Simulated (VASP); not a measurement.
Here is a VASP 6.6.1 calculation.

The input INCAR:

```
  PREC = Accurate
  ENCUT = 680
  EDIFF = 1E-6
  ISMEAR = -1
  SIGMA = 0.05
  LREAL = F
  LASPH = T
  NELM = 200
  ALGO = Normal
  ISIF = 2
  LWAVE = F
  LCHARG = T
  ISPIN = 2
  MAGMOM = 0 0 3
  LORBIT = 11
  NUPDOWN = 3.0
  LMAXMIX = 4
  GGA = PE
  LELF = T
  LVHAR = T
  NBANDS = 36
  GGA_COMPAT = F
```

The input KPOINTS:

```
regular mesh
0
Gamma
  9 9 4
```

POSCAR

```
MnPt2
1.0
    2.8584044518      0.0000000000      0.0000000000
   -1.4292022259      2.4754508696      0.0000000000
    0.0000000000      0.0000000000      6.5325040000
Pt Mn
2 1
Direct
    0.6666666667      0.3333333333      0.3162060000
    0.3333333333      0.6666666667      0.6837940000
    0.0000000000      0.0000000000      0.0000000000
```

Potentials or basis: VASP PAW PBE potentials, release 64 (Pt_sv_GW, Mn_sv).

Launch:

```console
$ cat potpaw_PBE.64/Pt_sv_GW/POTCAR potpaw_PBE.64/Mn_sv/POTCAR > POTCAR
$ mpirun -np 1 vasp_std > vasp.out
```

Q: Estimate the largest force.

A: 0.070 eV/Å.

Q: What does it give for the pressure?

A: -6.9 GPa.

Forces on the atoms (eV/Å):
```
Pt   0.000  0.000 -0.070
Pt   0.000  0.000  0.070
Mn   0.000  0.000  0.000
```

Caveat: the cell stands under tension; the total moment is fixed, so each spin has its own Fermi level and the state may be an excited one.

Timing: the PBE single point behind this (3 atoms in its input) took 8 min of wall time on one MPI rank of AMD EPYC 7R43 (Zen 3). The host was shared with other jobs.
